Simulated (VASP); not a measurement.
Mo60S119 (a cell with a defect): single point with PBE

The system is Mo60S119 (a cell with a defect).

```
Mo S
1.0
    15.61164    0.00000    0.00000
     0.00000   16.22410    0.00000
     0.00000    0.00000   12.08270
Mo S
60 119
Direct
  0.00007 0.22233 0.25144
  0.10025 0.05578 0.25122
  0.00000 0.11114 0.75024
  0.10004 0.27782 0.74970
  0.00028 0.55513 0.25043
  0.10093 0.38883 0.25087
  0.00000 0.44447 0.74963
  0.10003 0.61108 0.74955
  0.00003 0.88867 0.25086
  0.10039 0.72170 0.25041
  0.00001 0.77775 0.75009
  0.10002 0.94442 0.75019
  0.20051 0.22316 0.25092
  0.29998 0.05606 0.25075
  0.20004 0.11112 0.74987
  0.30006 0.27787 0.74944
  0.20169 0.55437 0.24845
  0.30307 0.39065 0.24566
  0.20012 0.44444 0.74933
  0.30004 0.61095 0.74932
  0.20021 0.88851 0.25104
  0.30046 0.72104 0.25068
  0.20002 0.77769 0.74974
  0.30001 0.94440 0.74997
  0.39984 0.22429 0.24870
  0.49970 0.05606 0.25077
  0.39998 0.11113 0.74972
  0.49988 0.27788 0.74946
  0.39985 0.55170 0.24556
  0.49656 0.39066 0.24571
  0.39997 0.44442 0.74958
  0.49995 0.61096 0.74933
  0.39984 0.88870 0.25099
  0.49921 0.72106 0.25069
  0.40000 0.77767 0.74959
  0.49999 0.94441 0.74999
  0.59916 0.22318 0.25095
  0.69944 0.05578 0.25122
  0.59993 0.11114 0.74990
  0.69989 0.27783 0.74973
  0.59797 0.55438 0.24850
  0.69872 0.38885 0.25087
  0.59983 0.44447 0.74936
  0.69995 0.61109 0.74958
  0.59947 0.88852 0.25105
  0.69929 0.72172 0.25042
  0.59999 0.77771 0.74976
  0.69997 0.94444 0.75021
  0.79960 0.22233 0.25144
  0.89984 0.05551 0.25120
  0.79995 0.11114 0.75026
  0.89997 0.27782 0.75000
  0.79939 0.55513 0.25044
  0.89982 0.38885 0.25125
  0.79995 0.44448 0.74964
  0.89999 0.61112 0.74986
  0.79966 0.88867 0.25086
  0.89984 0.72186 0.25039
  0.80000 0.77776 0.75010
  0.90000 0.94445 0.75037
  0.99992 0.22214 0.61986
  0.09992 0.05552 0.61999
  0.00005 0.11103 0.38137
  0.10053 0.27810 0.38137
  0.00008 0.22242 0.88021
  0.10013 0.05562 0.88033
  0.99998 0.11118 0.12121
  0.09998 0.27779 0.12114
  0.99993 0.55561 0.61950
  0.10004 0.38889 0.61937
  0.00071 0.44447 0.38103
  0.10149 0.61000 0.37954
  0.00008 0.55553 0.87990
  0.10010 0.38901 0.87971
  0.00011 0.44383 0.12083
  0.10025 0.61069 0.11998
  0.99995 0.88894 0.62007
  0.09991 0.72230 0.61961
  0.00014 0.77715 0.38053
  0.10016 0.94423 0.38104
  0.00007 0.88883 0.88045
  0.10012 0.72208 0.88001
  0.00009 0.77756 0.12053
  0.10020 0.94447 0.12104
  0.20005 0.22221 0.61949
  0.29997 0.05550 0.61970
  0.20054 0.11195 0.38116
  0.30262 0.28230 0.37879
  0.20011 0.22236 0.87983
  0.30005 0.05558 0.88007
  0.19992 0.11167 0.12088
  0.29916 0.27917 0.11836
  0.20003 0.55552 0.61916
  0.30035 0.38905 0.61896
  0.20513 0.44443 0.37867
  0.30247 0.60640 0.37859
  0.20002 0.55552 0.87964
  0.30000 0.38893 0.87960
  0.20066 0.44299 0.11822
  0.30150 0.61080 0.11819
  0.19995 0.88892 0.61982
  0.29998 0.72213 0.61934
  0.20042 0.77669 0.38086
  0.30003 0.94468 0.38097
  0.20010 0.88873 0.88019
  0.30005 0.72200 0.87971
  0.20052 0.77740 0.12068
  0.29995 0.94450 0.12086
  0.39998 0.22224 0.61932
  0.50002 0.05551 0.61971
  0.39983 0.11306 0.37985
  0.49705 0.28228 0.37884
  0.39997 0.22226 0.87978
  0.49992 0.05559 0.88009
  0.39984 0.11154 0.12026
  0.50051 0.27918 0.11839
  0.40000 0.55513 0.61892
  0.49961 0.38905 0.61899
  0.49718 0.60641 0.37862
  0.39999 0.55550 0.87955
  0.49994 0.38894 0.87961
  0.39984 0.44428 0.11412
  0.49818 0.61083 0.11821
  0.40001 0.88894 0.61971
  0.50003 0.72215 0.61935
  0.39983 0.77706 0.38101
  0.49965 0.94468 0.38098
  0.40000 0.88870 0.88008
  0.49995 0.72201 0.87972
  0.39984 0.77749 0.12091
  0.49973 0.94451 0.12088
  0.59990 0.22223 0.61951
  0.70004 0.05554 0.62000
  0.59915 0.11195 0.38117
  0.69914 0.27813 0.38137
  0.59983 0.22237 0.87987
  0.69984 0.05563 0.88036
  0.59976 0.11169 0.12091
  0.69967 0.27781 0.12116
  0.59996 0.55554 0.61918
  0.69989 0.38891 0.61940
  0.59454 0.44443 0.37870
  0.69819 0.61001 0.37955
  0.59995 0.55554 0.87968
  0.69984 0.38904 0.87974
  0.59897 0.44302 0.11826
  0.69940 0.61069 0.12001
  0.60006 0.88894 0.61984
  0.70009 0.72231 0.61963
  0.59925 0.77670 0.38088
  0.69954 0.94424 0.38104
  0.59990 0.88875 0.88021
  0.69989 0.72209 0.88003
  0.59915 0.77741 0.12069
  0.69949 0.94446 0.12105
  0.80000 0.22215 0.61988
  0.89997 0.05554 0.62017
  0.79964 0.11104 0.38137
  0.89983 0.27787 0.38152
  0.79986 0.22242 0.88023
  0.89999 0.05566 0.88053
  0.79970 0.11119 0.12121
  0.89983 0.27765 0.12127
  0.80003 0.55562 0.61951
  0.89997 0.38884 0.61962
  0.79896 0.44447 0.38103
  0.89984 0.61067 0.38033
  0.79990 0.55554 0.87991
  0.89997 0.38905 0.87999
  0.79956 0.44383 0.12082
  0.89983 0.61062 0.12044
  0.80005 0.88896 0.62008
  0.90000 0.72231 0.61984
  0.79955 0.77716 0.38054
  0.89985 0.94409 0.38102
  0.79993 0.88884 0.88045
  0.90000 0.72214 0.88026
  0.79958 0.77757 0.12053
  0.89985 0.94439 0.12090
```

| Property | Result |
| --- | --- |
| Program | VASP 6.6.1 |
| Task | single point |
| Functional | PBE |
| Potentials or basis | VASP PAW PBE potentials, release 64 (Mo_sv, S) |
| Cutoff | 400 eV |
| k mesh | 1 × 1 × 1 |
| Occupations | fermi-dirac, width 0.01 eV |
| Spin | no spin polarisation |
| Dipole correction | no |
| Further INCAR settings | LREAL = Auto; ALGO = Normal; EDIFF = 1e-06; NBANDS = 872 |

The pressure is 5.7 GPa and the largest force is 0.018 eV/Å.

Stress tensor (GPa, compression positive):
```
6.08 0.00 0.00
0.00 6.11 0.00
0.00 0.00 4.86
```

Levels at points of the mesh, in eV from the Fermi level:
```csv
k point,band 774,band 775,band 776,band 777,band 778,band 779,band 780,band 781
"(0.00, 0.00, 0.00)",-0.98,-0.97,-0.94,-0.29,0.30,0.32,0.58,0.59
```

Wall time 7.6 min on 1 × NVIDIA H100 80GB with 1 thread of AMD EPYC 7R13 Processor (Zen 3) (shared host), peak memory 2.4 GiB.

Caveat: the k points lie up to 0.52 Å⁻¹ apart.
